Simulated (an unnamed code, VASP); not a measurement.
SnSe2: VASP beside the unnamed code

```
CELL_PARAMETERS angstrom
3.98400 0.00000 0.00000
-1.99200 3.45025 0.00000
0.00000 0.00000 5.68540
ATOMIC_POSITIONS crystal
Sn 0.00000 0.00000 0.00000
Se 0.33333 0.66667 0.26513
Se 0.66667 0.33333 0.73487
```

Alike in both runs: task single point; functional PBE; dispersion D3(BJ); k mesh 12 × 12 × 6; occupations gaussian, width 0.03 eV; no spin polarisation.

|  | VASP | unnamed code |
| --- | --- | --- |
| version | VASP 6.6.1 | unnamed code |
| potentials or method | VASP PAW PBE potentials, release 64 (Sn_d, Se) | scalar-relativistic, plane waves, PAW |
| plane-wave cutoff (eV) | 500 | 420 |
| valence electrons in the cell | 26 | 46 |

|  | VASP | unnamed code | unnamed code less VASP |
| --- | --- | --- | --- |
| gap on the k mesh at the Fermi level (eV) | none | none | - |
| pressure (GPa) | -1.1 | -1.1 | -0.06 |
| traceless stress, the component that is largest in VASP (GPa) | 2.82 | 2.83 | +0.009 |
| rms of the force components (eV/Å) | 0.153 | 0.148 | -0.0053 |

Atom by atom the forces differ by 0.005 eV/Å (rms over components). A gap of «none» marks a metal or a gap that the smearing closes. VASP's potentials hold 26 valence electrons a cell and the unnamed code's 46, so a difference there can come from the potentials and not from the codes.

Time and hardware:

|  | VASP | unnamed code |
| --- | --- | --- |
| wall time | not given | 5.2 s |
| run on | 1 core | 1 thread |
| processor | Intel Xeon 6975P-C (Granite Rapids) | Intel Xeon 6975P-C (Granite Rapids) |
| launch command | `mpirun -np 1 vasp_std > vasp.out` | `dft run input.yaml --threads 1 --pin off --max-ram 2048MiB --backend cpu --events-out ev --progress --plain --runs-dir out` |

Each time is that of a single run on a shared host, so it is rough. A run may also have computed things that aren't shown. The unnamed code was a development build. These times show the scale of the cost.
